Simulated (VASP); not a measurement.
Crystal: Si3Br.

```
Si Br
1.0
     0.00000    4.46373    4.46373
     4.46373    0.00000    4.46373
     4.46373    4.46373    0.00000
Si Br
6 2
Direct
  0.12500 0.12500 0.12500
  0.12500 0.12500 0.62500
  0.12500 0.62500 0.12500
  0.62500 0.12500 0.12500
  0.00000 0.00000 0.00000
  0.25000 0.25000 0.25000
  0.75000 0.75000 0.75000
  0.50000 0.50000 0.50000
```

The cell was generated, and may not be a known phase.

- Program: VASP 6.6.1
- Task: relaxation of cell and atoms
- Functional: PBE
- Potentials or basis: VASP PAW PBE potentials, release 64 (Si, Br)
- Cutoff: 500 eV
- k mesh: 3 × 3 × 3
- Occupations: gaussian, width 0.2 eV
- Spin: no spin polarisation

At the start: pressure 32.5 GPa; volume 22.23 Å³/atom.

Task: How do energy, volume and symmetry change on relaxing?

Result: Over 4 steps the energy falls by 833.5 meV/atom and the volume is 34.85 Å³/atom (+56.7 %); space group Fd-3m (No. 227, to 0.1 Å) before and after.

Step by step:
| step | energy change (eV) | largest force (eV/Å) | pressure (GPa) | volume (Å³) |
| --- | --- | --- | --- | --- |
| 1 | 0.0000 | 0.0000 | 32.48 | 177.88 |
| 2 | -6.2767 | 0.0000 | -2.35 | 320.97 |
| 3 | -6.6609 | 0.0000 | 0.51 | 271.48 |
| 4 | -6.6679 | 0.0000 | -0.18 | 278.80 |

Final structure:
```cif
data_structure
_symmetry_space_group_name_H-M 'P 1'
_symmetry_Int_Tables_number 1
_cell_length_a 7.3328
_cell_length_b 7.3328
_cell_length_c 7.3328
_cell_angle_alpha 60.000
_cell_angle_beta 60.000
_cell_angle_gamma 60.000
_cell_volume 278.80
loop_
_atom_site_label
_atom_site_type_symbol
_atom_site_fract_x
_atom_site_fract_y
_atom_site_fract_z
_atom_site_occupancy
Si1 Si 0.12500 0.12500 0.12500 1
Si2 Si 0.12500 0.12500 0.62500 1
Si3 Si 0.12500 0.62500 0.12500 1
Si4 Si 0.62500 0.12500 0.12500 1
Si5 Si 0.00000 0.00000 0.00000 1
Si6 Si 0.25000 0.25000 0.25000 1
Br1 Br 0.75000 0.75000 0.75000 1
Br2 Br 0.50000 0.50000 0.50000 1
```

Caveat: the volume moved by over 15 % at a fixed basis, so the end points are rough.

Run time: the PBE cell relaxation behind this (8 atoms in its input) needed 99 s (wall time) on one MPI rank of Intel Xeon (Emerald Rapids). Command: `mpirun -np 1 vasp_std > vasp.out`. The host was shared with other jobs.
